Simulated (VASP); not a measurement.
# BaTiO3 (R3m) in VASP: single point with LDA

Aim: the single point of BaTiO3 with LDA.

Everything below comes from runs of VASP 6.6.1. Logs are shortened: lines on timing, memory, paths and dates and some standing lists are left out, and cuts for length are marked.

## 1. The cell of the first run

Symmetry: R3m, No. 160, trigonal system. Conventional cell: a = 5.576 Å, b = 5.576 Å, c = 6.841 Å, α = 90.00°, β = 90.00°, γ = 120.00°. Within 3.6 Å of Ba (site symmetry 3m) lie 12 O at 2.74 to 2.84 Å and 8 Ti at 3.36 to 3.48 Å. Within 2.5 Å of Ti (site symmetry 3m) lie 6 O at 1.89 to 2.06 Å. Within 2.5 Å of O (site symmetry m) lie 2 Ti at 1.89 to 2.06 Å.

## 2. Single point, LDA

INCAR

```
PREC = Accurate
ENCUT = 1340
EDIFF = 1E-6
ISMEAR = -1
SIGMA = 0.02
LREAL = F
LASPH = T
NELM = 120
ALGO = Normal
ISIF = 2
LWAVE = F
LCHARG = F
GGA = CA
NBANDS = 28
GGA_COMPAT = F
```

KPOINTS

```
Automatic mesh
0
Gamma
  6 6 6
```

POSCAR

```
BaTiO3
1.0
    2.7879719342      1.6096363467      2.2804605723
   -2.7879719342      1.6096363467      2.2804605723
    0.0000000000     -3.2192726934      2.2804605722
Ba Ti O
1 1 3
Direct
   -0.0009214572     -0.0009214572     -0.0009214572
    0.4902389182      0.4902389182      0.4902389182
    0.5085430267      0.5085430267      0.0127964857
    0.0127964857      0.5085430267      0.5085430267
    0.5085430267      0.0127964857      0.5085430267
```

Potentials or basis: VASP PAW LDA potentials, release 64 (Ba_sv, Ti_sv, O_h).

On the command line:

```bash
cat potpaw_LDA.64/Ba_sv/POTCAR potpaw_LDA.64/Ti_sv/POTCAR potpaw_LDA.64/O_h/POTCAR > POTCAR
mpirun -np 1 vasp_std > vasp.out
```

OUTCAR:

```text
PREC = Accurate
   ENCUT = 1340
   EDIFF = 1E-6
   ISMEAR = -1
   LREAL = F
   LASPH = T
   NELM = 120
   ISIF = 2
   GGA = CA

 ion  position               nearest neighbor table
   1  0.999  0.999  0.999-   4 2.74   5 2.74   3 2.74   5 2.79   4 2.79   4 2.79   5 2.79   3 2.79
                             3 2.79   4 2.84   5 2.84   3 2.84   2 3.36   2 3.40   2 3.40   2 3.40
   2  0.490  0.490  0.490-   3 1.89   4 1.89   5 1.89   3 2.06   4 2.06   5 2.06   1 3.36   1 3.40
                             1 3.40   1 3.40   1 3.44   1 3.44   1 3.44   1 3.48
   3  0.509  0.509  0.013-   2 1.89   2 2.06   1 2.74   1 2.79   1 2.79   1 2.84
   4  0.013  0.509  0.509-   2 1.89   2 2.06   1 2.74   1 2.79   1 2.79   1 2.84
   5  0.509  0.013  0.509-   2 1.89   2 2.06   1 2.74   1 2.79   1 2.79   1 2.84

  LATTYP: Found a trigonal (rhomboedric) cell.
 ALAT       =     3.9451510866
 COS(alpha) =     0.0011977528

  Lattice vectors:

 A1 = (   2.7879719342,   1.6096363467,   2.2804605723)
 A2 = (  -2.7879719342,   1.6096363467,   2.2804605723)
 A3 = (   0.0000000000,  -3.2192726934,   2.2804605722)

Analysis of symmetry for initial positions (statically):
=====================================================================
 Subroutine PRICEL returns:
 Original cell was already a primitive cell.

 Routine SETGRP: Setting up the symmetry group for a
 trigonal (rhombohedral) supercell.

 Subroutine GETGRP returns: Found  6 space group operations
 (whereof  6 operations were pure point group operations)
 out of a pool of 12 trial point group operations.

The static configuration has the point symmetry C_3v.

Analysis of symmetry for dynamics (positions and initial velocities):
=====================================================================
 Subroutine PRICEL returns:
 Original cell was already a primitive cell.

 Routine SETGRP: Setting up the symmetry group for a
 trigonal (rhombohedral) supercell.

 Subroutine GETGRP returns: Found  6 space group operations
 (whereof  6 operations were pure point group operations)
 out of a pool of 12 trial point group operations.

The dynamic configuration has the point symmetry C_3v.

 Subroutine INISYM returns: Found  6 space group operations
 (whereof  6 operations are pure point group operations),
 and found     1 'primitive' translations

----------------------------------------------------------------------------------------

                                     Primitive cell

  volume of cell :      61.4031

  direct lattice vectors                    reciprocal lattice vectors
     2.787971934  1.609636347  2.280460572     0.179341834  0.103543056  0.146169303
    -2.787971934  1.609636347  2.280460572    -0.179341834  0.103543056  0.146169303
     0.000000000 -3.219272693  2.280460572     0.000000000 -0.207086112  0.146169303

  length of vectors
     3.945151087  3.945151087  3.945151087     0.253476080  0.253476080  0.253476080

  position of ions in fractional coordinates (direct lattice)
     0.999078543  0.999078543  0.999078543
     0.490238918  0.490238918  0.490238918
     0.508543027  0.508543027  0.012796486
     0.012796486  0.508543027  0.508543027
     0.508543027  0.012796486  0.508543027

  ion indices of the primitive-cell ions
   primitive index   ion index
                 1           1
                 2           2
                 3           3
                 4           4
                 5           5

----------------------------------------------------------------------------------------

 KPOINTS: Automatic mesh

Automatic generation of k-mesh.
 Grid dimensions read from file:
 generate k-points for:    6    6    6

 Generating k-lattice:

  Cartesian coordinates                     Fractional coordinates (reciprocal lattice)
     0.029890306  0.017257176  0.024361551     0.166666667 -0.000000000  0.000000000
    -0.029890306  0.017257176  0.024361551    -0.000000000  0.166666667  0.000000000
     0.000000000 -0.034514352  0.024361551     0.000000000  0.000000000  0.166666667

  Length of vectors
     0.042246013  0.042246013  0.042246013

  Shift w.r.t. Gamma in fractional coordinates (k-lattice)
     0.000000000  0.000000000  0.000000000

 Subroutine IBZKPT returns following result:
 ===========================================

 Found     32 irreducible k-points:

 Following reciprocal coordinates:
            Coordinates               Weight
  0.000000  0.000000  0.000000      1.000000
  0.166667  0.000000  0.000000      6.000000
  0.333333  0.000000 -0.000000      6.000000
  0.500000  0.000000  0.000000      3.000000
  0.166667  0.166667  0.000000      6.000000
  0.333333  0.166667  0.000000     12.000000
[... 16 lines left out ...]
  0.500000  0.500000  0.166667      6.000000
 -0.333333  0.500000  0.166667     12.000000
 [... further k-points ...]
   k-points           NKPTS =     32   k-points in BZ     NKDIM =     32   number of bands    NBANDS=     28
   number of dos      NEDOS =    301   number of ions     NIONS =      5
   total plane-waves  NPLWV = 110592
   dimension x,y,z NGX =    48 NGY =   48 NGZ =   48
   dimension x,y,z NGXF=    96 NGYF=   96 NGZF=   96
   ions per type =               1   1   3
   NGX,Y,Z   is equivalent  to a cutoff of  20.23, 20.23, 20.23 a.u.
   NGXF,Y,Z  is equivalent  to a cutoff of  40.45, 40.45, 40.45 a.u.
 SYSTEM =  unknown system
   PREC   = accura    normal or accurate (medium, high low for compatibility)
   ISTART =      0    job   : 0-new  1-cont  2-samecut
   ICHARG =      2    charge: 1-file 2-atom 10-const
   ISPIN  =      1    spin polarized calculation?
   LNONCOLLINEAR =      F non collinear calculations
   LSORBIT =      F    spin-orbit coupling
   LASPH  =      T    aspherical Exc in radial PAW
   ENCUT  = 1340.0 eV  98.49 Ry    9.92 a.u.  11.78 11.78 11.78*2*pi/ulx,y,z
   NELM   =    120;   NELMIN=  2; NELMDL= -5     # of ELM steps
   EDIFF  = 0.1E-05   stopping-criterion for ELM
   LREAL  =      F    real-space projection
   EDIFFG = 0.1E-04   stopping-criterion for IOM
   NSW    =      0    number of steps for IOM
   IBRION =     -1    ionic relax: 0-MD 1-quasi-New 2-CG
   NFREE  =      0    steps in history (QN), initial steepest desc. (CG)
   ISIF   =      2    stress and relaxation
   ISYM   =      2    0-nonsym 1-usesym 2-fastsym
   POTIM  = 0.5000    time-step for ionic-motion
   TEBEG  =    0.0;   TEEND  =   0.0 temperature during run
   PSTRESS=    0.0 pullay stress
   NELECT =      40.0000    total number of electrons
   NUPDOWN=      -1.0000    fix difference up-down
   EMIN   =  10.00;   EMAX   =-10.00  energy-range for DOS
   EFERMI =   0.00;   METHOD = LEGACY
   ISMEAR =    -1;   SIGMA  =   0.02  broadening in eV -4-tet -1-fermi 0-gaus
   EFERMI_NEDOS =   21; number of points for ismear=-14 and -15
   IALGO  =     38    algorithm
   IMIX   =      4    mixing-type and parameters
     AMIX     =   0.40;   BMIX     =  1.00
     AMIX_MAG =   1.60;   BMIX_MAG =  1.00
  volume/ion in A,a.u.               =      12.28        82.87
  Fermi-wavevector in a.u.,A,eV,Ry     =   1.419160  2.681824 27.402356  2.014016
  Thomas-Fermi vector in A             =   2.540210
   LORBIT       =      0    0 simple, 1 ext, 2 COOP (PROOUT), +10 PAW based schemes
   GGA     = CA    functional components
   LHFCALC =     F    Hartree Fock is set to
   AEXX    =    0.0000 exact exchange contribution
   IVDW    =     0    specifies the selected vdW correction
   LEPSILON=     F    determine dielectric tensor
   LRPA    =     F    only Hartree local field effects (RPA)
 non-spin polarized calculation
  energy-cutoff  :     1340.00
  volume of cell :       61.40
 maximum number of plane-waves:      6860
   NGX = 23   NGY = 23   NGZ = 23

 number of electron      40.0000000 magnetization

 Free energy of the ion-electron system (eV)
  ---------------------------------------------------
  ext. energy  EPLUGINS =         0.00000000
  ---------------------------------------------------
  free energy    TOTEN  =       -44.18921759 eV

  energy without entropy =      -44.18921759  energy(sigma->0) =      -44.18921759

 E-fermi :   4.7176     XC(G=0): -11.9580

 val. band max:        4.2142298557   @ k =   0.5000   0.5000   0.5000
 cond. band min:       6.3105360026   @ k =   0.0000   0.0000   0.0000
 fundamental gap:      2.0963061469
 Fermi energy:         4.7176195082

 k-point     1 :       0.0000    0.0000    0.0000
  band No.  band energies     occupation
      1     -51.3123      2.00000
      2     -27.9783      2.00000
      3     -27.9783      2.00000
      4     -27.9708      2.00000
      5     -20.3409      2.00000
      6     -12.4215      2.00000
[... 20 lines left out ...]
     27       9.1861      0.00000
     28      11.9030      0.00000

 k-point     2 :       0.1667    0.0000    0.0000
  band No.  band energies     occupation
      1     -51.3120      2.00000
      2     -27.9935      2.00000
      3     -27.9775      2.00000
      4     -27.9719      2.00000
      5     -20.3027      2.00000
      6     -12.4650      2.00000
[... 20 lines left out ...]
     27       9.7625      0.00000
     28      12.5709      0.00000

 k-point     3 :       0.3333    0.0000   -0.0000
  band No.  band energies     occupation
      1     -51.3113      2.00000
      2     -28.0270      2.00000
      3     -27.9761      2.00000
      4     -27.9709      2.00000
      5     -20.2244      2.00000
      6     -12.6535      2.00000
[... 20 lines left out ...]
     27      11.1083      0.00000
     28      12.6869      0.00000

 k-point     4 :       0.5000    0.0000    0.0000
  band No.  band energies     occupation
      1     -51.3109      2.00000
      2     -28.0438      2.00000
      3     -27.9754      2.00000
      4     -27.9702      2.00000
      5     -20.1842      2.00000
      6     -12.7689      2.00000
[... 20 lines left out ...]
     27      11.9686      0.00000
     28      12.5823      0.00000

 k-point     5 :       0.1667    0.1667    0.0000
  band No.  band energies     occupation
      1     -51.3116      2.00000
      2     -27.9940      2.00000
      3     -27.9908      2.00000
      4     -27.9735      2.00000
      5     -20.2683      2.00000
      6     -12.4496      2.00000
[... 20 lines left out ...]
     27      10.3084      0.00000
     28      12.7571      0.00000

 k-point     6 :       0.3333    0.1667    0.0000
  band No.  band energies     occupation
      1     -51.3109      2.00000
      2     -28.0258      2.00000
      3     -27.9906      2.00000
      4     -27.9724      2.00000
      5     -20.1974      2.00000
      6     -12.5406      2.00000
[... 463 lines left out ...]
      5     -20.1186      2.00000
      6     -12.2134      2.00000
[... 20 lines left out ...]
     27      12.6245      0.00000
     28      12.8755      0.00000

 k-point    22 :      -0.1667    0.3333    0.1667
  band No.  band energies     occupation
      1     -51.3106      2.00000
      2     -28.0249      2.00000
      3     -27.9925      2.00000
      4     -27.9861      2.00000
      5     -20.1713      2.00000
      6     -12.4217      2.00000
[... 20 lines left out ...]
     27      11.8276      0.00000
     28      12.9596      0.00000

 k-point    23 :       0.5000    0.5000    0.1667
  band No.  band energies     occupation
      1     -51.3092      2.00000
      2     -28.0400      2.00000
      3     -28.0352      2.00000
      4     -27.9862      2.00000
      5     -20.0683      2.00000
      6     -11.9374      2.00000
[... 20 lines left out ...]
     27      12.9457      0.00000
     28      13.3477      0.00000

 k-point    24 :      -0.3333    0.5000    0.1667
  band No.  band energies     occupation
      1     -51.3096      2.00000
      2     -28.0392      2.00000
      3     -28.0212      2.00000
      4     -27.9868      2.00000
      5     -20.0918      2.00000
      6     -12.1476      2.00000
[... 20 lines left out ...]
     27      12.5631      0.00000
     28      13.0891      0.00000

 [... further k-points ...]

------------------------ aborting loop because EDIFF is reached ----------------------------------------

  FORCE on cell =-STRESS in cart. coord.  units (eV):
  Direction    XX          YY          ZZ          XY          YZ          ZX
  --------------------------------------------------------------------------------------
  -------------------------------------------------------------------------------------
  Total        0.8769640      0.8769640      0.8047181      0.0000000      0.0000000      0.0000000
  in kB       22.8824412     22.8824412     20.9973435      0.0000000      0.0000000      0.0000000
  external PRESSURE =      22.2540753 kB  Pullay stress =       0.0000000 kB

 VOLUME and BASIS-vectors are now :
 -----------------------------------------------------------------------------
  energy-cutoff  :     1340.00
  volume of cell :       61.40
      direct lattice vectors                 reciprocal lattice vectors
     2.787971934  1.609636347  2.280460572     0.179341834  0.103543056  0.146169303
    -2.787971934  1.609636347  2.280460572    -0.179341834  0.103543056  0.146169303
     0.000000000 -3.219272693  2.280460572     0.000000000 -0.207086112  0.146169303

 POSITION                                       TOTAL-FORCE (eV/Angst)
 -----------------------------------------------------------------------------------
      0.00000      0.00000      6.83508         0.000000      0.000000      0.037164
      0.00000      0.00000      3.35391         0.000000      0.000000      0.062866
      0.00000      1.59594      2.34861         0.000000      0.026435     -0.033343
     -1.38213     -0.79797      2.34861        -0.022893     -0.013217     -0.033343
      1.38213     -0.79797      2.34861         0.022893     -0.013217     -0.033343
 -----------------------------------------------------------------------------------
    total drift:                               -0.000000      0.000000     -0.000659

  FREE ENERGIE OF THE ION-ELECTRON SYSTEM (eV)
  ---------------------------------------------------
  free  energy   TOTEN  =       -44.1892175855 eV

  energy  without entropy=      -44.1892175855  energy(sigma->0) =      -44.18921759
```

It took 3.4 min on 1 thread of Intel Xeon Platinum 8259CL at 2.50GHz (Skylake/Cascade Lake), shared host; peak memory 0.42 GiB.

Results:

```yaml
Free_energy: -44.1892 eV
Pressure: 2.2 GPa
Largest_force: 0.063 eV/Å
Band_gap_on_the_k_mesh: 2.10 eV (least direct gap 2.34 eV)
```

Forces in eV/Å, atoms in the order of the input:
```
Ba   0.000  0.000  0.037
Ti   0.000  0.000  0.063
O    0.000  0.026 -0.033
O   -0.023 -0.013 -0.033
O    0.023 -0.013 -0.033
```

Caveat: spin-orbit coupling is left out, which moves the levels of the heavy elements.
